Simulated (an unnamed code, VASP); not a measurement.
# Two plane-wave programs on CsTl

Contents of INCAR:

```
PREC = Accurate
ENCUT = 600
EDIFF = 1E-6
ISMEAR = 0
SIGMA = 0.1
LREAL = False
LASPH = True
NELM = 60
ALGO = Fast
ISIF = 3
LWAVE = False
LCHARG = False
GGA = PE
IBRION = 2
NSW = 100
EDIFFG = -0.01
```

Contents of KPOINTS:

```
Automatic mesh
0
Gamma
  14 14 12
```

POSCAR

```
CsTl
1.0
    3.9045510874      0.0000000000      0.0000000000
    0.0000000000      3.9045510874      0.0000000000
    0.0000000000      0.0000000000      5.1177508896
Cs Tl
1 1
Direct
    0.5000000000      0.5000000000      0.5000000000
    0.0000000000      0.0000000000      0.0000000000
```

Input for the unnamed code:

```yaml
crystal:
  lattice:
    - [3.9045510874, 0.0, 0.0]
    - [0.0, 3.9045510874, 0.0]
    - [0.0, 0.0, 5.1177508896]
  atoms:
    - { symbol: Cs, position: [0.5, 0.5, 0.5] }
    - { symbol: Tl, position: [0.0, 0.0, 0.0] }
basis:
  ecutwfc: 420
kpoints:
  mp_grid: { grid: [14, 14, 12] }
hamiltonian:
  xc: pbe
scf:
  occupations: { method: gaussian, width: 0.1 }
output:
  forces: true
  stress: true
  eigenvalues: true
relax:
  adjacent_minimum: "off"
  f_tol: 0.01
  max_steps: 80
  cell: { stress_tol: 0.05 }
```

Alike in both runs: task relaxation of cell and atoms; functional PBE; k mesh 14 × 14 × 12; occupations gaussian, width 0.1 eV; no spin polarisation.

|  | VASP | unnamed code |
| --- | --- | --- |
| version | VASP 6.6.1 | unnamed code |
| potentials or method | VASP PAW PBE potentials, release 64 (Cs_sv, Tl_d), cutoff 600 eV | scalar-relativistic, plane waves, PAW |
| valence electrons in the cell | 22 | 22 |

The unnamed code gave:

- gap on the k mesh at the Fermi level, each at its own relaxed structure (eV): none
- relaxed volume (Å³/atom): 50.57
- relaxed cell length with the largest relative difference (Å): 4.590

Problem. Estimate VASP's values.

Solution. gap on the k mesh at the Fermi level, each at its own relaxed structure (eV): none; relaxed volume (Å³/atom): 50.44; relaxed cell length with the largest relative difference (Å): 4.584.

A gap of «none» marks a metal or a gap that the smearing closes.

Neither program's run includes spin-orbit coupling. Noted on VASP's run: the volume moved by over 15 %.

How long it took:

- unnamed code: 236 s of wall time on 1 thread of an Arm Neoverse V1, started by `dft run input.yaml --threads 1 --pin off --max-ram 2560MiB --backend cpu --events-out ev --progress --plain --runs-dir out`.

Each run was timed once on a shared host, so it is rough. The unnamed code's time covers its whole relaxation, of 11 steps. The unnamed code was a development build. These times show the scale of the cost.
